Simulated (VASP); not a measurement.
# TaH in VASP: notebook

TaH is run at these levels: PBE; tasks: single point.

Everything below comes from runs of VASP 6.6.1. Logs are shortened: lines on timing, memory, paths and dates and some standing lists are left out, and cuts for length are marked.

### 1 The cell of the first run

It takes space group Cccm (No. 66, orthorhombic). Conventional cell: a = 3.560 Å, b = 4.869 Å, c = 4.919 Å, α = 90.00°, β = 90.00°, γ = 90.00°. Ta (site symmetry 2/m) has 4 H at 1.95 Å within 2.6 Å. Within 2.6 Å of H (site symmetry 222) lie 4 Ta at 1.95 Å and 2 H at 2.46 Å.

### 2 Single point, PBE (10.66 Å³/atom)

INCAR

```
PREC     = Accurate       # precision mode
ENCUT    = 520            # plane-wave cutoff, eV
EDIFF    = 1E-6           # SCF threshold, eV
ISMEAR   = 0              # smearing method
SIGMA    = 0.1            # smearing width, eV
LREAL    = False          # projectors in reciprocal space
LASPH    = True           # aspherical terms in the spheres
NELM     = 100            # most SCF steps
ALGO     = Normal         # electronic algorithm
ISIF     = 2              # what is computed and relaxed
LWAVE    = False          # write WAVECAR
LCHARG   = False          # write CHGCAR
GGA      = PE             # functional
NBANDS   = 20             # bands
```

KPOINTS

```
regular mesh
0
Gamma
  12 12 8
```

POSCAR

```
TaH
1.0
    1.7800242994     -2.4344790315      0.0000000000
    1.7800242994      2.4344790315      0.0000000000
    0.0000000000      0.0000000000      4.9188744562
Ta H
2 2
Direct
    0.0000000000      0.5000000000      0.5000000000
    0.5000000000      0.0000000000      0.0000000000
    0.0000000000      0.0000000000      0.7500000000
    0.0000000000      0.0000000000      0.2500000000
```

Potentials or basis: VASP PAW PBE potentials, release 64 (Ta_pv, H).

Command:

```bash
$ cat potpaw_PBE.64/Ta_pv/POTCAR potpaw_PBE.64/H/POTCAR > POTCAR
$ mpirun -np 1 vasp_std > vasp.out
```

OUTCAR:

```text
PREC = Accurate
   ENCUT = 520
   EDIFF = 1E-6
   ISMEAR = 0
   LREAL = False
   LASPH = True
   NELM = 100
   ISIF = 2
   GGA = PE

 ion  position               nearest neighbor table
   1  0.000  0.500  0.500-   3 1.95   4 1.95   3 1.95   4 1.95   2 3.04   2 3.04   2 3.04   2 3.04
                             2 3.46   2 3.46   2 3.46   2 3.46
   2  0.500  0.000  0.000-   3 1.95   4 1.95   3 1.95   4 1.95   1 3.04   1 3.04   1 3.04   1 3.04
                             1 3.46   1 3.46   1 3.46   1 3.46
   3  0.000  0.000  0.750-   1 1.95   2 1.95   1 1.95   2 1.95
   4  0.000  0.000  0.250-   1 1.95   2 1.95   1 1.95   2 1.95

  LATTYP: Found a base centered orthorhombic cell.
 ALAT       =     3.5600485988
 B/A-ratio  =     1.3676661787
 C/A-ratio  =     1.3816874460

  Lattice vectors:

 A1 = (   1.7800242994,  -2.4344790315,   0.0000000000)
 A2 = (   1.7800242994,   2.4344790315,   0.0000000000)
 A3 = (   0.0000000000,   0.0000000000,   4.9188744562)

Analysis of symmetry for initial positions (statically):
=====================================================================
 Subroutine PRICEL returns:
 Original cell was already a primitive cell.

 Routine SETGRP: Setting up the symmetry group for a
 base centered orthorhombic supercell.

 Subroutine GETGRP returns: Found  8 space group operations
 (whereof  4 operations were pure point group operations)
 out of a pool of  8 trial point group operations.

The static configuration has the point symmetry C_2h.
 The point group associated with its full space group is D_2h.

Analysis of symmetry for dynamics (positions and initial velocities):
=====================================================================
 Subroutine PRICEL returns:
 Original cell was already a primitive cell.

 Routine SETGRP: Setting up the symmetry group for a
 base centered orthorhombic supercell.

 Subroutine GETGRP returns: Found  8 space group operations
 (whereof  4 operations were pure point group operations)
 out of a pool of  8 trial point group operations.

The dynamic configuration has the point symmetry C_2h.
 The point group associated with its full space group is D_2h.

 Subroutine INISYM returns: Found  8 space group operations
 (whereof  4 operations are pure point group operations),
 and found     1 'primitive' translations

----------------------------------------------------------------------------------------

                                     Primitive cell

  volume of cell :      42.6312

  direct lattice vectors                    reciprocal lattice vectors
     1.780024299 -2.434479032  0.000000000     0.280895042 -0.205382751  0.000000000
     1.780024299  2.434479032  0.000000000     0.280895042  0.205382751  0.000000000
     0.000000000  0.000000000  4.918874456     0.000000000  0.000000000  0.203298541

  length of vectors
     3.015820728  3.015820728  4.918874456     0.347971405  0.347971405  0.203298541

  position of ions in fractional coordinates (direct lattice)
     0.000000000  0.500000000  0.500000000
     0.500000000  0.000000000  0.000000000
     0.000000000  0.000000000  0.750000000
     0.000000000  0.000000000  0.250000000

  ion indices of the primitive-cell ions
   primitive index   ion index
                 1           1
                 2           2
                 3           3
                 4           4

----------------------------------------------------------------------------------------

 KPOINTS: regular mesh

Automatic generation of k-mesh.
 Grid dimensions read from file:
 generate k-points for:   12   12    8

 Generating k-lattice:

  Cartesian coordinates                     Fractional coordinates (reciprocal lattice)
     0.023407920 -0.017115229  0.000000000     0.083333333 -0.000000000  0.000000000
     0.023407920  0.017115229  0.000000000    -0.000000000  0.083333333  0.000000000
     0.000000000  0.000000000  0.025412318     0.000000000  0.000000000  0.125000000

  Length of vectors
     0.028997617  0.028997617  0.025412318

  Shift w.r.t. Gamma in fractional coordinates (k-lattice)
     0.000000000  0.000000000  0.000000000

 Subroutine IBZKPT returns following result:
 ===========================================

 Found    215 irreducible k-points:

 Following reciprocal coordinates:
            Coordinates               Weight
  0.000000  0.000000  0.000000      1.000000
  0.083333  0.000000  0.000000      4.000000
  0.166667  0.000000  0.000000      4.000000
  0.250000  0.000000  0.000000      4.000000
  0.333333  0.000000  0.000000      4.000000
  0.416667  0.000000  0.000000      4.000000
[... 16 lines left out ...]
  0.500000  0.166667  0.000000      4.000000
 -0.416667  0.166667  0.000000      4.000000
 [... further k-points ...]
   k-points           NKPTS =    215   k-points in BZ     NKDIM =    215   number of bands    NBANDS=     20
   number of dos      NEDOS =    301   number of ions     NIONS =      4
   total plane-waves  NPLWV =  23040
   dimension x,y,z NGX =    24 NGY =   24 NGZ =   40
   dimension x,y,z NGXF=    48 NGYF=   48 NGZF=   80
   ions per type =               2   2
   NGX,Y,Z   is equivalent  to a cutoff of  13.23, 13.23, 13.52 a.u.
   NGXF,Y,Z  is equivalent  to a cutoff of  26.46, 26.46, 27.04 a.u.
 SYSTEM =  unknown system
   PREC   = accura    normal or accurate (medium, high low for compatibility)
   ISTART =      0    job   : 0-new  1-cont  2-samecut
   ICHARG =      2    charge: 1-file 2-atom 10-const
   ISPIN  =      1    spin polarized calculation?
   LNONCOLLINEAR =      F non collinear calculations
   LSORBIT =      F    spin-orbit coupling
   LASPH  =      T    aspherical Exc in radial PAW
   ENCUT  =  520.0 eV  38.22 Ry    6.18 a.u.   5.61  5.61  9.15*2*pi/ulx,y,z
   NELM   =    100;   NELMIN=  2; NELMDL= -5     # of ELM steps
   EDIFF  = 0.1E-05   stopping-criterion for ELM
   LREAL  =      F    real-space projection
   EDIFFG = 0.1E-04   stopping-criterion for IOM
   NSW    =      0    number of steps for IOM
   IBRION =     -1    ionic relax: 0-MD 1-quasi-New 2-CG
   NFREE  =      0    steps in history (QN), initial steepest desc. (CG)
   ISIF   =      2    stress and relaxation
   ISYM   =      2    0-nonsym 1-usesym 2-fastsym
   POTIM  = 0.5000    time-step for ionic-motion
   TEBEG  =    0.0;   TEEND  =   0.0 temperature during run
   PSTRESS=    0.0 pullay stress
   NELECT =      24.0000    total number of electrons
   NUPDOWN=      -1.0000    fix difference up-down
   EMIN   =  10.00;   EMAX   =-10.00  energy-range for DOS
   EFERMI =   0.00;   METHOD = LEGACY
   ISMEAR =     0;   SIGMA  =   0.10  broadening in eV -4-tet -1-fermi 0-gaus
   EFERMI_NEDOS =   21; number of points for ismear=-14 and -15
   IALGO  =     38    algorithm
   IMIX   =      4    mixing-type and parameters
     AMIX     =   0.40;   BMIX     =  1.00
     AMIX_MAG =   1.60;   BMIX_MAG =  1.00
  volume/ion in A,a.u.               =      10.66        71.92
  Fermi-wavevector in a.u.,A,eV,Ry     =   1.351770  2.554474 24.861668  1.827281
  Thomas-Fermi vector in A             =   2.479164
   LORBIT       =      0    0 simple, 1 ext, 2 COOP (PROOUT), +10 PAW based schemes
   GGA     = PE    functional components
   LHFCALC =     F    Hartree Fock is set to
   AEXX    =    0.0000 exact exchange contribution
   IVDW    =     0    specifies the selected vdW correction
   LEPSILON=     F    determine dielectric tensor
   LRPA    =     F    only Hartree local field effects (RPA)
 non-spin polarized calculation
 Gauss-broadening in eV      SIGMA  =   0.10
  energy-cutoff  :      520.00
  volume of cell :       42.63
 maximum number of plane-waves:      1165
   NGX = 11   NGY = 11   NGZ = 19

 number of electron      24.0000000 magnetization

 Free energy of the ion-electron system (eV)
  ---------------------------------------------------
  ext. energy  EPLUGINS =         0.00000000
  ---------------------------------------------------
  free energy    TOTEN  =       -31.02427824 eV

  energy without entropy =      -31.01959842  energy(sigma->0) =      -31.02193833

 E-fermi :   5.8084     XC(G=0): -12.2428

 val. band max:        5.7901257109   @ k =  -0.2500   0.2500   0.5000
 cond. band min:       5.8260434325   @ k =  -0.3333   0.2500   0.3750
 fundamental gap:      0.0359177216
 Fermi energy:         5.8084382072

 k-point     1 :       0.0000    0.0000    0.0000
  band No.  band energies     occupation
      1     -29.4183      2.00000
      2     -28.9316      2.00000
      3     -28.7850      2.00000
      4     -28.6898      2.00000
      5     -28.6263      2.00000
      6     -28.5544      2.00000
[... 12 lines left out ...]
     19      13.1325      0.00000
     20      13.8780      0.00000

 k-point     2 :       0.0833    0.0000    0.0000
  band No.  band energies     occupation
      1     -29.4018      2.00000
      2     -28.9489      2.00000
      3     -28.8048      2.00000
      4     -28.6977      2.00000
      5     -28.6490      2.00000
      6     -28.5699      2.00000
[... 12 lines left out ...]
     19      13.5216      0.00000
     20      13.7354      0.00000

 k-point     3 :       0.1667    0.0000    0.0000
  band No.  band energies     occupation
      1     -29.3541      2.00000
      2     -29.0198      2.00000
      3     -28.8361      2.00000
      4     -28.7312      2.00000
      5     -28.7219      2.00000
      6     -28.5884      2.00000
[... 12 lines left out ...]
     19      12.5997      0.00000
     20      14.9251      0.00000

 k-point     4 :       0.2500    0.0000    0.0000
  band No.  band energies     occupation
      1     -29.2806      2.00000
      2     -29.1446      2.00000
      3     -28.8727      2.00000
      4     -28.8312      2.00000
      5     -28.7631      2.00000
      6     -28.5989      2.00000
[... 429 lines left out ...]
 k-point    23 :       0.5000    0.1667    0.0000
  band No.  band energies     occupation
      1     -29.4064      2.00000
      2     -29.1036      2.00000
      3     -29.0875      2.00000
      4     -28.9485      2.00000
      5     -28.8605      2.00000
      6     -28.7065      2.00000
[... 12 lines left out ...]
     19      13.8027      0.00000
     20      13.8818      0.00000

 k-point    24 :      -0.4167    0.1667    0.0000
  band No.  band energies     occupation
      1     -29.3680      2.00000
      2     -29.1706      2.00000
      3     -29.0724      2.00000
      4     -28.9353      2.00000
      5     -28.7872      2.00000
      6     -28.6898      2.00000
[... 12 lines left out ...]
     19      13.1705      0.00000
     20      13.2402      0.00000

 [... further k-points ...]
[... 5 lines left out ...]
  --------------------------------------------------------------------------------------
  -------------------------------------------------------------------------------------
  Total       -1.4737901     -1.4499366     -1.4504249      0.0000000      0.0000000      0.0000000
  in kB      -55.3883616    -54.4918913    -54.5102437      0.0000000      0.0000000      0.0000000
  external PRESSURE =     -54.7968322 kB  Pullay stress =       0.0000000 kB

 VOLUME and BASIS-vectors are now :
 -----------------------------------------------------------------------------
  energy-cutoff  :      520.00
  volume of cell :       42.63
      direct lattice vectors                 reciprocal lattice vectors
     1.780024299 -2.434479032  0.000000000     0.280895042 -0.205382751  0.000000000
     1.780024299  2.434479032  0.000000000     0.280895042  0.205382751  0.000000000
     0.000000000  0.000000000  4.918874456     0.000000000  0.000000000  0.203298541

 POSITION                                       TOTAL-FORCE (eV/Angst)
 -----------------------------------------------------------------------------------
      0.89001      1.21724      2.45944        -0.000000     -0.000000     -0.000000
      0.89001     -1.21724      0.00000         0.000000     -0.000000     -0.000000
      0.00000      0.00000      3.68916        -0.000000      0.000000     -0.000000
      0.00000      0.00000      1.22972        -0.000000      0.000000      0.000000
 -----------------------------------------------------------------------------------
    total drift:                                0.000000     -0.000000     -0.000000

  FREE ENERGIE OF THE ION-ELECTRON SYSTEM (eV)
  ---------------------------------------------------
  free  energy   TOTEN  =       -31.0242782371 eV

  energy  without entropy=      -31.0195984161  energy(sigma->0) =      -31.02193833
```

It took 63 s on 1 thread of Intel Xeon Platinum 8488C (Sapphire Rapids), shared host; peak memory 0.28 GiB.

What came out:

- Free energy: -31.0243 eV
- Pressure: -5.5 GPa
- Band gap on the k mesh: zero (bands 12 and 13 overlap by 3.23 eV)

Stress tensor (GPa, compression positive):
```
-5.54  0.00  0.00
 0.00 -5.45  0.00
 0.00  0.00 -5.45
```

Caveat: the cell stands under tension; spin-orbit coupling is left out, which moves the levels of the heavy elements.

### 3 Single point, PBE

INCAR

```
ALGO = Normal
EDIFF = 1E-7
ENCUT = 520
GGA = PE
ISIF = 2
ISMEAR = 0
LASPH = T
LCHARG = F
LREAL = F
LWAVE = F
NBANDS = 34
NELM = 60
PREC = Accurate
SIGMA = 0.2
```

KPOINTS

```
k-points
0
Gamma
  8 8 2
```

POSCAR

```
TaH
1.0
    1.7595171739     -2.4234895719     -0.0002040117
    1.7600162464      2.4238367191      0.0003901879
    0.0013997707      0.0022455329      9.7084694473
Ta H
4 4
Direct
    0.9999891608      0.4999668962      0.2500012626
    1.0000068971      0.5000498203      0.7499978642
    0.5000135256      1.0000193783      0.0000008089
    0.4999651264      0.9999964994      0.4999957815
   -0.0001467326      0.9997470753      0.3749884688
   -0.0000798806      0.9998632511      0.8749786849
    0.0001478078      0.0001317165      0.1250209384
    0.0001040953      0.0002253630      0.6250161907
```

Potentials or basis: VASP PAW PBE potentials, release 64 (Ta_pv, H).

Command:

```bash
$ cat potpaw_PBE.64/Ta_pv/POTCAR potpaw_PBE.64/H/POTCAR > POTCAR
$ mpirun -np 1 vasp_std > vasp.out
```

Run time: 1.8 min. Hardware: 1 thread of Intel Xeon Platinum 8488C (Sapphire Rapids), shared host; peak memory 0.29 GiB.

It converged, with:

- Free energy: -62.0994 eV
- Pressure: 0.2 GPa
- Band gap on the k mesh: zero (bands 24 and 25 overlap by 2.21 eV)

Levels at points of the mesh, in eV from the Fermi level:
| k point | band 20 | band 21 | band 22 | band 23 | band 24 | band 25 | band 26 | band 27 | band 28 | band 29 |
| --- | --- | --- | --- | --- | --- | --- | --- | --- | --- | --- |
| (0.00, 0.00, 0.00) | -2.59 | -1.45 | -1.45 | -0.69 | -0.63 | -0.13 | 1.40 | 1.41 | 1.74 | 2.18 |
| (0.50, 0.00, 0.00) | -2.25 | -2.21 | -2.02 | -1.69 | -0.22 | 1.46 | 1.82 | 1.96 | 2.11 | 2.86 |
| (0.00, 0.50, 0.00) | -2.25 | -2.21 | -2.02 | -1.69 | -0.22 | 1.46 | 1.82 | 1.97 | 2.11 | 2.87 |
| (0.50, 0.50, 0.00) | -3.58 | -2.71 | -0.65 | -0.65 | 0.18 | 0.18 | 2.52 | 2.87 | 4.01 | 4.74 |
| (0.00, 0.00, 0.50) | -3.22 | -0.95 | -0.95 | -0.44 | -0.44 | -0.11 | -0.11 | 1.78 | 1.78 | 2.01 |
| (0.50, 0.00, 0.50) | -2.23 | -2.09 | -2.09 | -1.04 | -1.04 | 1.63 | 1.63 | 1.99 | 1.99 | 3.12 |
| (0.00, 0.50, 0.50) | -2.23 | -2.09 | -2.09 | -1.05 | -1.05 | 1.63 | 1.63 | 1.99 | 1.99 | 3.13 |
| (0.50, 0.50, 0.50) | -3.97 | -2.18 | -2.18 | 1.21 | 1.21 | 1.64 | 1.64 | 2.18 | 2.18 | 3.60 |

Caveat: spin-orbit coupling is left out, which moves the levels of the heavy elements.

The gap in the log of VASP goes by the Fermi energy; the results here count the filled bands.